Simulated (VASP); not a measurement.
# Sc2In6H (a cell with a defect) in VASP: single point with PBEsol

Aim: the single point of Sc2In6H (a cell with a defect) with PBEsol.

All numbers are computed with VASP 6.6.1; they aren't measurements. Logs are shortened: lines on timing, memory, paths and dates and some standing lists are left out, and cuts for length are marked.

## Step 1: The cell of the first run

The cell holds a defect, 9 atoms: a = 8.920 Å, b = 4.460 Å, c = 4.460 Å, α = 90.00°, β = 90.00°, γ = 90.00°.

## Step 2: Single point, PBEsol

The input, INCAR:

```
PREC = Accurate
ENCUT = 400
EDIFF = 1E-6
ISMEAR = -1
SIGMA = 0.1
LREAL = False
LASPH = True
NELM = 120
ALGO = Normal
ISIF = 2
LWAVE = False
LCHARG = False
GGA = PS
NBANDS = 60
GGA_COMPAT = False
```

The input, KPOINTS:

```
Automatic mesh
0
Gamma
  1 2 2
```

The input, POSCAR:

```
Sc2In6H
1.0
    8.9200000000      0.0000000000      0.0000000000
    0.0000000000      4.4600000000      0.0000000000
    0.0000000000      0.0000000000      4.4600000000
Sc In H
2 6 1
Direct
    0.0000000000      0.0000000000      0.0000000000
    0.5000000000      0.0000000000      0.0000000000
    0.0000000000      0.5000000000      0.5000000000
    0.2500000000      0.0000000000      0.5000000000
    0.2500000000      0.5000000000      0.0000000000
    0.5000000000      0.5000000000      0.5000000000
    0.7500000000      0.0000000000      0.5000000000
    0.7500000000      0.5000000000      0.0000000000
   -0.0816470852     -0.1806396861      0.3072511211
```

Potentials or basis: VASP PAW PBE potentials, release 64 (Sc_sv, In_d, H).

The run is started by

```sh
$ cat potpaw_PBE.64/Sc_sv/POTCAR potpaw_PBE.64/In_d/POTCAR potpaw_PBE.64/H/POTCAR > POTCAR
$ mpirun -np 1 vasp_std > vasp.out
```

OUTCAR:

```text
PREC = Accurate
   ENCUT = 400
   EDIFF = 1E-6
   ISMEAR = -1
   LREAL = False
   LASPH = True
   NELM = 120
   ISIF = 2
   GGA = PS

 ion  position               nearest neighbor table
   1  0.000  0.000  0.000-   9 1.75   4 3.15   5 3.15   7 3.15   8 3.15   3 3.15   3 3.15   4 3.15
                             7 3.15   3 3.15   5 3.15   8 3.15   3 3.15
   2  0.500  0.000  0.000-   4 3.15   5 3.15   6 3.15   7 3.15   8 3.15   4 3.15   6 3.15   7 3.15
                             5 3.15   6 3.15   8 3.15   6 3.15
   3  0.000  0.500  0.500-   9 1.82   4 3.15   5 3.15   7 3.15   8 3.15   1 3.15   1 3.15   5 3.15
                             8 3.15   1 3.15   4 3.15   7 3.15   1 3.15
   4  0.250  0.000  0.500-   1 3.15   2 3.15   3 3.15   5 3.15   6 3.15   1 3.15   2 3.15   5 3.15
                             3 3.15   5 3.15   6 3.15   5 3.15
   5  0.250  0.500  0.000-   1 3.15   2 3.15   3 3.15   4 3.15   6 3.15   3 3.15   4 3.15   6 3.15
                             1 3.15   2 3.15   4 3.15   4 3.15
   6  0.500  0.500  0.500-   2 3.15   4 3.15   5 3.15   7 3.15   8 3.15   2 3.15   5 3.15   8 3.15
                             2 3.15   4 3.15   7 3.15   2 3.15
   7  0.750  0.000  0.500-   9 1.91   2 3.15   3 3.15   6 3.15   8 3.15   1 3.15   1 3.15   2 3.15
                             8 3.15   3 3.15   6 3.15   8 3.15   8 3.15
   8  0.750  0.500  0.000-   1 3.15   2 3.15   3 3.15   6 3.15   7 3.15   3 3.15   6 3.15   7 3.15
                             1 3.15   2 3.15   7 3.15   7 3.15
   9  0.918  0.819  0.307-   1 1.75   3 1.82   7 1.91

  LATTYP: Found a simple tetragonal cell.
 ALAT       =     4.4600000000
 C/A-ratio  =     2.0000000000

  Lattice vectors:

 A1 = (   0.0000000000,   4.4600000000,   0.0000000000)
 A2 = (   0.0000000000,   0.0000000000,   4.4600000000)
 A3 = (   8.9200000000,   0.0000000000,   0.0000000000)

Analysis of symmetry for initial positions (statically):
=====================================================================
 Subroutine PRICEL returns:
 Original cell was already a primitive cell.

 Routine SETGRP: Setting up the symmetry group for a
 simple tetragonal supercell.

 Subroutine GETGRP returns: Found  1 space group operations
 (whereof  1 operations were pure point group operations)
 out of a pool of 16 trial point group operations.

The static configuration has the point symmetry C_1 .

Analysis of symmetry for dynamics (positions and initial velocities):
=====================================================================
 Subroutine PRICEL returns:
 Original cell was already a primitive cell.

 Routine SETGRP: Setting up the symmetry group for a
 simple tetragonal supercell.

 Subroutine GETGRP returns: Found  1 space group operations
 (whereof  1 operations were pure point group operations)
 out of a pool of 16 trial point group operations.

The dynamic configuration has the point symmetry C_1 .

 Subroutine INISYM returns: Found  1 space group operations
 (whereof  1 operations are pure point group operations),
 and found     1 'primitive' translations

----------------------------------------------------------------------------------------

                                     Primitive cell

  volume of cell :     177.4331

  direct lattice vectors                    reciprocal lattice vectors
     8.920000000  0.000000000  0.000000000     0.112107623  0.000000000  0.000000000
     0.000000000  4.460000000  0.000000000     0.000000000  0.224215247  0.000000000
     0.000000000  0.000000000  4.460000000     0.000000000  0.000000000  0.224215247

  length of vectors
     8.920000000  4.460000000  4.460000000     0.112107623  0.224215247  0.224215247

  position of ions in fractional coordinates (direct lattice)
     0.000000000  0.000000000  0.000000000
     0.500000000  0.000000000  0.000000000
     0.000000000  0.500000000  0.500000000
     0.250000000  0.000000000  0.500000000
     0.250000000  0.500000000  0.000000000
     0.500000000  0.500000000  0.500000000
     0.750000000  0.000000000  0.500000000
     0.750000000  0.500000000  0.000000000
     0.918352915  0.819360314  0.307251121

  ion indices of the primitive-cell ions
   primitive index   ion index
                 1           1
                 2           2
                 3           3
                 4           4
                 5           5
                 6           6
                 7           7
                 8           8
                 9           9

----------------------------------------------------------------------------------------

 KPOINTS: Automatic mesh

Automatic generation of k-mesh.
 Grid dimensions read from file:
 generate k-points for:    1    2    2

 Generating k-lattice:

  Cartesian coordinates                     Fractional coordinates (reciprocal lattice)
     0.112107623  0.000000000  0.000000000     1.000000000  0.000000000  0.000000000
     0.000000000  0.112107623  0.000000000     0.000000000  0.500000000  0.000000000
     0.000000000  0.000000000  0.112107623     0.000000000  0.000000000  0.500000000

  Length of vectors
     0.112107623  0.112107623  0.112107623

  Shift w.r.t. Gamma in fractional coordinates (k-lattice)
     0.000000000  0.000000000  0.000000000

 Subroutine IBZKPT returns following result:
 ===========================================

 Found      4 irreducible k-points:

 Following reciprocal coordinates:
            Coordinates               Weight
  0.000000  0.000000  0.000000      1.000000
  0.000000  0.500000  0.000000      1.000000
  0.000000  0.000000  0.500000      1.000000
  0.000000  0.500000  0.500000      1.000000
   k-points           NKPTS =      4   k-points in BZ     NKDIM =      4   number of bands    NBANDS=     60
   number of dos      NEDOS =    301   number of ions     NIONS =      9
   total plane-waves  NPLWV =  54000
   dimension x,y,z NGX =    60 NGY =   30 NGZ =   30
   dimension x,y,z NGXF=   120 NGYF=   60 NGZF=   60
   ions per type =               2   6   1
   NGX,Y,Z   is equivalent  to a cutoff of  11.18, 11.18, 11.18 a.u.
   NGXF,Y,Z  is equivalent  to a cutoff of  22.36, 22.36, 22.36 a.u.
 SYSTEM =  unknown system
   PREC   = accura    normal or accurate (medium, high low for compatibility)
   ISTART =      0    job   : 0-new  1-cont  2-samecut
   ICHARG =      2    charge: 1-file 2-atom 10-const
   ISPIN  =      1    spin polarized calculation?
   LNONCOLLINEAR =      F non collinear calculations
   LSORBIT =      F    spin-orbit coupling
   LASPH  =      T    aspherical Exc in radial PAW
   ENCUT  =  400.0 eV  29.40 Ry    5.42 a.u.  14.55  7.27  7.27*2*pi/ulx,y,z
   NELM   =    120;   NELMIN=  2; NELMDL= -5     # of ELM steps
   EDIFF  = 0.1E-05   stopping-criterion for ELM
   LREAL  =      F    real-space projection
   EDIFFG = 0.1E-04   stopping-criterion for IOM
   NSW    =      0    number of steps for IOM
   IBRION =     -1    ionic relax: 0-MD 1-quasi-New 2-CG
   NFREE  =      0    steps in history (QN), initial steepest desc. (CG)
   ISIF   =      2    stress and relaxation
   ISYM   =      2    0-nonsym 1-usesym 2-fastsym
   POTIM  = 0.5000    time-step for ionic-motion
   TEBEG  =    0.0;   TEEND  =   0.0 temperature during run
   PSTRESS=    0.0 pullay stress
   NELECT =     101.0000    total number of electrons
   NUPDOWN=      -1.0000    fix difference up-down
   EMIN   =  10.00;   EMAX   =-10.00  energy-range for DOS
   EFERMI =   0.00;   METHOD = LEGACY
   ISMEAR =    -1;   SIGMA  =   0.10  broadening in eV -4-tet -1-fermi 0-gaus
   EFERMI_NEDOS =   21; number of points for ismear=-14 and -15
   IALGO  =     38    algorithm
   IMIX   =      4    mixing-type and parameters
     AMIX     =   0.40;   BMIX     =  1.00
     AMIX_MAG =   1.60;   BMIX_MAG =  1.00
  volume/ion in A,a.u.               =      19.71       133.04
  Fermi-wavevector in a.u.,A,eV,Ry     =   1.356762  2.563909 25.045658  1.840804
  Thomas-Fermi vector in A             =   2.483738
   LORBIT       =      0    0 simple, 1 ext, 2 COOP (PROOUT), +10 PAW based schemes
   GGA     = PS    functional components
   LHFCALC =     F    Hartree Fock is set to
   AEXX    =    0.0000 exact exchange contribution
   IVDW    =     0    specifies the selected vdW correction
   LEPSILON=     F    determine dielectric tensor
   LRPA    =     F    only Hartree local field effects (RPA)
 non-spin polarized calculation
  energy-cutoff  :      400.00
  volume of cell :      177.43
 maximum number of plane-waves:      3268
 NGX is ok and might be reduce to    60

 number of electron     101.0000007 magnetization

 Free energy of the ion-electron system (eV)
  ---------------------------------------------------
  ext. energy  EPLUGINS =         0.00000000
  ---------------------------------------------------
  free energy    TOTEN  =       -35.17223795 eV

  energy without entropy =      -35.11734283  energy(sigma->0) =      -35.14479039

 E-fermi :   8.5954     XC(G=0): -11.0591

 val. band max:        8.4124124073   @ k =   0.0000   0.0000   0.0000
 cond. band min:       8.8722144090   @ k =   0.0000   0.5000   0.0000
 fundamental gap:      0.4598020017
 Fermi energy:         8.5954134609

 k-point     1 :       0.0000    0.0000    0.0000
  band No.  band energies     occupation
      1     -40.9007      2.00000
      2     -40.7533      2.00000
      3     -19.6993      2.00000
      4     -19.6749      2.00000
      5     -19.6351      2.00000
      6     -19.6303      2.00000
[... 52 lines left out ...]
     59      10.6355      0.00000
     60      11.3753      0.00000

 k-point     2 :       0.0000    0.5000    0.0000
  band No.  band energies     occupation
      1     -40.9006      2.00000
      2     -40.7531      2.00000
      3     -19.6987      2.00000
      4     -19.6759      2.00000
      5     -19.6451      2.00000
      6     -19.6336      2.00000
[... 52 lines left out ...]
     59      10.5416      0.00000
     60      11.1248      0.00000

 k-point     3 :       0.0000    0.0000    0.5000
  band No.  band energies     occupation
      1     -40.9006      2.00000
      2     -40.7531      2.00000
      3     -19.7019      2.00000
      4     -19.6819      2.00000
      5     -19.6403      2.00000
      6     -19.6359      2.00000
[... 52 lines left out ...]
     59      10.4085      0.00000
     60      11.0775      0.00000

 k-point     4 :       0.0000    0.5000    0.5000
  band No.  band energies     occupation
      1     -40.9004      2.00000
      2     -40.7528      2.00000
      3     -19.7004      2.00000
      4     -19.6807      2.00000
      5     -19.6438      2.00000
      6     -19.6396      2.00000
[... 52 lines left out ...]
     59      10.9357      0.00000
     60      11.2183      0.00000

------------------------ aborting loop because EDIFF is reached ----------------------------------------

  FORCE on cell =-STRESS in cart. coord.  units (eV):
  Direction    XX          YY          ZZ          XY          YZ          ZX
  --------------------------------------------------------------------------------------
  -------------------------------------------------------------------------------------
  Total        4.4280227      5.4501510      5.0144445     -1.1140164      0.1348699      0.2633664
  in kB       39.9839639     49.2135332     45.2792101    -10.0592965      1.2178419      2.3781339
  external PRESSURE =      44.8255691 kB  Pullay stress =       0.0000000 kB

 VOLUME and BASIS-vectors are now :
 -----------------------------------------------------------------------------
  energy-cutoff  :      400.00
  volume of cell :      177.43
      direct lattice vectors                 reciprocal lattice vectors
     8.920000000  0.000000000  0.000000000     0.112107623  0.000000000  0.000000000
     0.000000000  4.460000000  0.000000000     0.000000000  0.224215247  0.000000000
     0.000000000  0.000000000  4.460000000     0.000000000  0.000000000  0.224215247

 POSITION                                       TOTAL-FORCE (eV/Angst)
 -----------------------------------------------------------------------------------
      0.00000      0.00000      0.00000         0.583781      0.776004     -0.509596
      4.46000      0.00000      0.00000         0.126869      0.035676      0.031954
      0.00000      2.23000      2.23000         0.647594     -0.906805      0.319774
      2.23000      0.00000      2.23000         0.270920     -0.209208      0.106138
      2.23000      2.23000      0.00000         0.134322      0.055457      0.132099
      4.46000      2.23000      2.23000        -0.023462     -0.049572      0.004527
      6.69000      0.00000      2.23000        -1.019535      0.655674      0.298595
      6.69000      2.23000      0.00000        -0.391408     -0.141424     -0.275127
      8.19171      3.65435      1.37034        -0.329082     -0.215802     -0.108365
 -----------------------------------------------------------------------------------
    total drift:                                0.000183      0.000098      0.000154

  FREE ENERGIE OF THE ION-ELECTRON SYSTEM (eV)
  ---------------------------------------------------
  free  energy   TOTEN  =       -35.1722379460 eV

  energy  without entropy=      -35.1173428349  energy(sigma->0) =      -35.14479039
```

It took 31 s on 1 thread of Intel Xeon 8481C, shared host; peak memory 0.23 GiB.

What came out:

| Item | Value |
| --- | --- |
| Free energy | -35.1722 eV |
| Pressure | 4.5 GPa |
| Largest force | 1.248 eV/Å |
| Band gap on the k mesh | zero (an odd number of electrons rules out a gap without spin polarisation) |

Forces in eV/Å, atoms in the order of the input:
```
Sc   0.584  0.776 -0.510
Sc   0.127  0.036  0.032
In   0.648 -0.907  0.320
In   0.271 -0.209  0.106
In   0.134  0.055  0.132
In  -0.023 -0.050  0.005
In  -1.020  0.656  0.299
In  -0.391 -0.141 -0.275
H   -0.329 -0.216 -0.108
```

Stress tensor (GPa, compression positive):
```
 4.00 -1.01  0.24
-1.01  4.92  0.12
 0.24  0.12  4.53
```

Levels at points of the mesh, in eV from the Fermi level:
```tsv
k point	band 48	band 49	band 50	band 51	band 52	band 53
(0.00, 0.00, 0.00)	-1.71	-1.45	-1.21	-0.18	0.91	1.08
(0.00, 0.50, 0.00)	-1.25	-0.92	-0.56	0.28	0.81	0.92
(0.00, 0.00, 0.50)	-1.11	-0.93	-0.53	0.29	0.82	0.98
(0.00, 0.50, 0.50)	-3.35	-3.30	-1.16	-0.53	0.31	0.89
```

Caveat: the k points lie up to 0.70 Å⁻¹ apart, too coarse for converged energies and pressures of a metal; the PAW data sets were made with another functional, which shifts forces and pressure a little; spin-orbit coupling is left out, which moves the levels of the heavy elements.

The gap in the log of VASP goes by the Fermi energy; the results here count the filled bands.